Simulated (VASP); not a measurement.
# InAs (P4_322) in VASP: further runs

Runs on InAs. Level: PBE. Tasks: single point.

Everything below comes from runs of VASP 6.6.1. Logs are shortened: lines on timing, memory, paths and dates and some standing lists are left out, and cuts for length are marked.

**1. The cell of the first run**

Symmetry: P4_322, No. 95, tetragonal system. Conventional cell: a = 4.150 Å, b = 4.150 Å, c = 11.149 Å, α = 90.00°, β = 90.00°, γ = 90.00°. Within 3.7 Å of In (site symmetry 2) lie 6 As at 2.79 to 2.97 Å. As (site symmetry 2) has 6 In at 2.79 to 2.97 Å within 3.7 Å.

The cell was generated, and may not be a known phase.

**2. Single point, PBE**

Input file INCAR:

```
ALGO = Fast
EDIFF = 1E-7
ENCUT = 520
GGA = PE
ISIF = 2
ISMEAR = 0
LASPH = True
LCHARG = False
LREAL = False
LWAVE = False
NBANDS = 46
NELM = 80
PREC = Accurate
SIGMA = 0.1
```

Input file KPOINTS:

```
k-points
0
Gamma
  4 4 2
```

Input file POSCAR:

```
InAs
1.0
    4.1500229939      0.0000000000      0.0000000000
    0.0000000000      4.1500229939      0.0000000000
    0.0000000000      0.0000000000     11.1494155119
In As
4 4
Direct
   -0.0270470969      0.5000000000      0.2500000000
    0.5000000000      1.0270470969      0.5000000000
    0.5000000000     -0.0270470969      0.0000000000
    1.0270470969      0.5000000000      0.7500000000
    0.0000000000      0.5399054883      0.5000000000
    0.4600945117      0.0000000000      0.2500000000
    0.5399054883      0.0000000000      0.7500000000
    0.0000000000      0.4600945117      0.0000000000
```

Potentials or basis: VASP PAW PBE potentials, release 64 (In_d, As).

Launch:

```console
> cat potpaw_PBE.64/In_d/POTCAR potpaw_PBE.64/As/POTCAR > POTCAR
> mpirun -np 1 vasp_std > vasp.out
```

OUTCAR:

```text
EDIFF = 1E-7
   ENCUT = 520
   GGA = PE
   ISIF = 2
   ISMEAR = 0
   LASPH = True
   LREAL = False
   NELM = 80
   PREC = Accurate

 ion  position               nearest neighbor table
   1  0.973  0.500  0.250-   5 2.79   8 2.79   6 2.90   6 2.90   6 2.97   6 2.97   2 3.93   3 3.93

   2  0.500  0.027  0.500-   6 2.79   7 2.79   5 2.90   5 2.90   5 2.97   5 2.97   4 3.93   1 3.93

   3  0.500  0.973  0.000-   6 2.79   7 2.79   8 2.90   8 2.90   8 2.97   8 2.97   1 3.93   4 3.93

   4  0.027  0.500  0.750-   5 2.79   8 2.79   7 2.90   7 2.90   7 2.97   7 2.97   2 3.93   3 3.93

   5  0.000  0.540  0.500-   1 2.79   4 2.79   2 2.90   2 2.90   2 2.97   2 2.97
   6  0.460  0.000  0.250-   2 2.79   3 2.79   1 2.90   1 2.90   1 2.97   1 2.97
   7  0.540  0.000  0.750-   2 2.79   3 2.79   4 2.90   4 2.90   4 2.97   4 2.97
   8  0.000  0.460  0.000-   1 2.79   4 2.79   3 2.90   3 2.90   3 2.97   3 2.97

  LATTYP: Found a simple tetragonal cell.
 ALAT       =     4.1500229939
 C/A-ratio  =     2.6865912619

  Lattice vectors:

 A1 = (   4.1500229939,   0.0000000000,   0.0000000000)
 A2 = (   0.0000000000,   4.1500229939,   0.0000000000)
 A3 = (   0.0000000000,   0.0000000000,  11.1494155119)

Analysis of symmetry for initial positions (statically):
=====================================================================
 Subroutine PRICEL returns:
 Original cell was already a primitive cell.

 Routine SETGRP: Setting up the symmetry group for a
 simple tetragonal supercell.

 Subroutine GETGRP returns: Found  8 space group operations
 (whereof  2 operations were pure point group operations)
 out of a pool of 16 trial point group operations.

The static configuration has the point symmetry C_2 .
 The point group associated with its full space group is D_4 .

Analysis of symmetry for dynamics (positions and initial velocities):
=====================================================================
 Subroutine PRICEL returns:
 Original cell was already a primitive cell.

 Routine SETGRP: Setting up the symmetry group for a
 simple tetragonal supercell.

 Subroutine GETGRP returns: Found  8 space group operations
 (whereof  2 operations were pure point group operations)
 out of a pool of 16 trial point group operations.

The dynamic configuration has the point symmetry C_2 .
 The point group associated with its full space group is D_4 .
[... 101 lines left out ...]
   NSW    =      0    number of steps for IOM
   IBRION =     -1    ionic relax: 0-MD 1-quasi-New 2-CG
   NFREE  =      0    steps in history (QN), initial steepest desc. (CG)
   ISIF   =      2    stress and relaxation
   ISYM   =      2    0-nonsym 1-usesym 2-fastsym
   POTIM  = 0.5000    time-step for ionic-motion
   TEBEG  =    0.0;   TEEND  =   0.0 temperature during run
   PSTRESS=    0.0 pullay stress
   NELECT =      72.0000    total number of electrons
   NUPDOWN=      -1.0000    fix difference up-down
   EMIN   =  10.00;   EMAX   =-10.00  energy-range for DOS
   EFERMI =   0.00;   METHOD = LEGACY
   ISMEAR =     0;   SIGMA  =   0.10  broadening in eV -4-tet -1-fermi 0-gaus
   EFERMI_NEDOS =   21; number of points for ismear=-14 and -15
   IALGO  =     68    algorithm
   IMIX   =      4    mixing-type and parameters
     AMIX     =   0.40;   BMIX     =  1.00
     AMIX_MAG =   1.60;   BMIX_MAG =  1.00
  volume/ion in A,a.u.               =      24.00       161.98
  Fermi-wavevector in a.u.,A,eV,Ry     =   1.180505  2.230832 18.960982  1.393593
  Thomas-Fermi vector in A             =   2.316796
   LORBIT       =      0    0 simple, 1 ext, 2 COOP (PROOUT), +10 PAW based schemes
   GGA     = PE    functional components
   LHFCALC =     F    Hartree Fock is set to
   AEXX    =    0.0000 exact exchange contribution
   IVDW    =     0    specifies the selected vdW correction
   LEPSILON=     F    determine dielectric tensor
   LRPA    =     F    only Hartree local field effects (RPA)
 non-spin polarized calculation
 RMM-DIIS sequential band-by-band and
 Gauss-broadening in eV      SIGMA  =   0.10
  energy-cutoff  :      520.00
  volume of cell :      192.02
 maximum number of plane-waves:      5212
 NGX is ok and might be reduce to    32

 number of electron      72.0000017 magnetization

 Free energy of the ion-electron system (eV)
  ---------------------------------------------------
  ext. energy  EPLUGINS =         0.00000000
  ---------------------------------------------------
  free energy    TOTEN  =       -28.76243434 eV

  energy without entropy =      -28.73240138  energy(sigma->0) =      -28.74741786

 E-fermi :   5.9234     XC(G=0): -10.0561

 val. band max:        5.9141711301   @ k =   0.5000   0.5000   0.5000
 cond. band min:       5.9797100398   @ k =   0.5000   0.0000   0.0000
 fundamental gap:      0.0655389097
 Fermi energy:         5.9234098853

 k-point     1 :       0.0000    0.0000    0.0000
  band No.  band energies     occupation
      1      -8.7807      2.00000
      2      -8.6088      2.00000
      3      -8.6088      2.00000
      4      -8.5281      2.00000
      5      -8.5199      2.00000
      6      -8.5153      2.00000
[... 577 lines left out ...]
     45      13.2293      0.00000
     46      13.3172      0.00000

------------------------ aborting loop because EDIFF is reached ----------------------------------------

  FORCE on cell =-STRESS in cart. coord.  units (eV):
  Direction    XX          YY          ZZ          XY          YZ          ZX
  --------------------------------------------------------------------------------------
  -------------------------------------------------------------------------------------
  Total        0.0553681      0.0553681      0.2154425      0.0000000     -0.0000000      0.0000000
  in kB        0.4619737      0.4619737      1.7975824      0.0000000     -0.0000000      0.0000000
  external PRESSURE =       0.9071766 kB  Pullay stress =       0.0000000 kB

 VOLUME and BASIS-vectors are now :
 -----------------------------------------------------------------------------
  energy-cutoff  :      520.00
  volume of cell :      192.02
      direct lattice vectors                 reciprocal lattice vectors
     4.150022994  0.000000000  0.000000000     0.240962520  0.000000000  0.000000000
     0.000000000  4.150022994  0.000000000     0.000000000  0.240962520  0.000000000
     0.000000000  0.000000000 11.149415512     0.000000000  0.000000000  0.089690800

 POSITION                                       TOTAL-FORCE (eV/Angst)
 -----------------------------------------------------------------------------------
      4.03778      2.07501      2.78735        -0.002831      0.000000     -0.000000
      2.07501      0.11225      5.57471        -0.000000      0.002831     -0.000000
      2.07501      4.03778      0.00000        -0.000000     -0.002831      0.000000
      0.11225      2.07501      8.36206         0.002831      0.000000      0.000000
      0.00000      2.24062      5.57471        -0.000000     -0.004653     -0.000000
      1.90940      0.00000      2.78735         0.004653      0.000000     -0.000000
      2.24062      0.00000      8.36206        -0.004653      0.000000     -0.000000
      0.00000      1.90940      0.00000        -0.000000      0.004653     -0.000000
 -----------------------------------------------------------------------------------
    total drift:                                0.000000     -0.000000     -0.000000

  FREE ENERGIE OF THE ION-ELECTRON SYSTEM (eV)
  ---------------------------------------------------
  free  energy   TOTEN  =       -28.7624343407 eV

  energy  without entropy=      -28.7324013765  energy(sigma->0) =      -28.74741786
```

OSZICAR:

```text
N       E                     dE             d eps       ncg     rms          rms(c)
DAV:   1     0.709046935287E+03    0.70905E+03   -0.32403E+04  1104   0.184E+03
DAV:   2     0.662212320957E+02   -0.64283E+03   -0.62757E+03  1112   0.478E+02
[... 10 lines left out ...]
RMM:  13    -0.287624219814E+02   -0.25588E-04   -0.68451E-04  1686   0.110E-01    0.776E-02
RMM:  14    -0.287624369074E+02   -0.14926E-04   -0.16860E-04  1807   0.597E-02    0.102E-01
RMM:  15    -0.287624398514E+02   -0.29440E-05   -0.24712E-05  1814   0.208E-02    0.890E-02
RMM:  16    -0.287624350676E+02    0.47838E-05   -0.84662E-06  1330   0.160E-02    0.161E-02
RMM:  17    -0.287624342876E+02    0.78002E-06   -0.34500E-06  1633   0.133E-02    0.111E-02
RMM:  18    -0.287624343490E+02   -0.61391E-07   -0.17036E-06  1434   0.537E-03    0.612E-03
RMM:  19    -0.287624343407E+02    0.82391E-08   -0.15020E-07   784   0.241E-03
   1 F= -.28762434E+02 E0= -.28747418E+02  d E =-.300330E-01
```

stdout:

```text
POSCAR found type information on POSCAR InAs
 POSCAR found :  2 types and       8 ions
 scaLAPACK will be used
 LDA part: xc-table for (Slater+PW92), standard interpolation
 POSCAR, INCAR and KPOINTS ok, starting setup
 FFT: planning ... GRIDC
 FFT: planning ... GRID_SOFT
 FFT: planning ... GRID
 WAVECAR not read
 entering main loop
WARNING in EDDRMM: call to ZHEGV failed, returncode =   8  4     45
```

It took 3.8 min on 1 thread of Oxide Virtual Turin-like, shared host; peak memory 0.28 GiB.

Results:

```yaml
Free_energy: -28.7624 eV
Pressure: 0.1 GPa
Largest_force: 0.005 eV/Å
Band_gap_on_the_k_mesh: zero (bands 36 and 37 overlap by 2.20 eV)
```

Forces on the atoms (eV/Å):
```
In  -0.003  0.000  0.000
In   0.000  0.003  0.000
In   0.000 -0.003  0.000
In   0.003  0.000  0.000
As   0.000 -0.005  0.000
As   0.005  0.000  0.000
As  -0.005  0.000  0.000
As   0.000  0.005  0.000
```

Caveat: the k points lie up to 0.38 Å⁻¹ apart, too coarse for converged energies and pressures of a metal; spin-orbit coupling is left out, which moves the levels of the heavy elements.

**3. Single point, PBE**

This run uses another cell than the first one, of 26.18 Å³/atom.

Input file INCAR:

```
SYSTEM = InAs
PREC = Accurate
ENCUT = 520
EDIFF = 1E-7
ISMEAR = 0
SIGMA = 0.1
LREAL = .FALSE.
LASPH = .TRUE.
NELM = 60
ALGO = Fast
ISIF = 2
LWAVE = .FALSE.
LCHARG = .TRUE.
GGA = PE
LELF = .TRUE.
LVHAR = .TRUE.
NBANDS = 46
```

Input file KPOINTS:

```
regular mesh
0
G
  4 4 2
  0 0 0
```

Input file POSCAR:

```
InAs
1.0
    4.7175664200      0.0000000000      0.0000000000
    0.0000000000      4.7175664200      0.0000000000
    0.0000000000      0.0000000000      9.4092236900
In As
4 4
Direct
    0.1113820100      0.5000000000      0.2500000000
    0.5000000000      0.8886179900      0.5000000000
    0.5000000000      0.1113820100      0.0000000000
    0.8886179900      0.5000000000      0.7500000000
    0.0000000000      0.6113820100      0.5000000000
    0.3886179900      0.0000000000      0.2500000000
    0.6113820100      0.0000000000      0.7500000000
    0.0000000000      0.3886179900      0.0000000000
```

Potentials or basis: VASP PAW PBE potentials, release 64 (In_d, As).

Launch:

```console
> cat potpaw_PBE.64/In_d/POTCAR potpaw_PBE.64/As/POTCAR > POTCAR
> mpirun -np 1 vasp_std > vasp.out
```

Wall time 5.6 min (1 thread of Oxide Virtual Turin-like, shared host); peak memory 0.3 GiB.

The run converged. Its results:

- Free energy: -26.7356 eV
- Pressure: 11.4 GPa
- Largest force: 0.386 eV/Å
- Band gap on the k mesh: zero (bands 36 and 37 overlap by 0.06 eV)

Forces in eV/Å, atoms in the order of the input:
```
In   0.174  0.000  0.000
In   0.000 -0.174  0.000
In   0.000  0.174  0.000
In  -0.174  0.000  0.000
As   0.000  0.386  0.000
As  -0.386  0.000  0.000
As   0.386  0.000  0.000
As   0.000 -0.386  0.000
```

Stress tensor (GPa, compression positive):
```
 4.89  0.00  0.00
 0.00  4.89  0.00
 0.00  0.00 24.37
```

Levels at points of the mesh, in eV from the Fermi level:
```tsv
k point	band 33	band 34	band 35	band 36	band 37	band 38	band 39	band 40
(0.00, 0.00, 0.00)	-1.52	-1.03	-0.40	-0.11	-0.11	0.74	1.06	2.25
(0.50, 0.00, 0.00)	-1.95	-1.04	-0.74	-0.36	0.23	0.54	2.18	2.56
(0.50, 0.50, 0.00)	-1.70	-1.70	-0.40	-0.24	0.06	0.06	3.19	3.42
(0.00, 0.00, 0.50)	-1.75	-1.75	-0.48	-0.48	1.39	1.39	1.55	1.55
(0.50, 0.00, 0.50)	-1.53	-1.53	-0.64	-0.64	1.22	1.22	2.23	2.23
(0.50, 0.50, 0.50)	-1.94	-1.94	-1.64	-1.64	2.30	2.30	2.50	2.50
```

Caveat: the stress differs along the axes, from 5 to 24 GPa; semilocal functionals underestimate gaps, and a narrow one can read as zero; spin-orbit coupling is left out, which moves the levels of the heavy elements.

The gap in the log of VASP goes by the Fermi energy; the results here count the filled bands.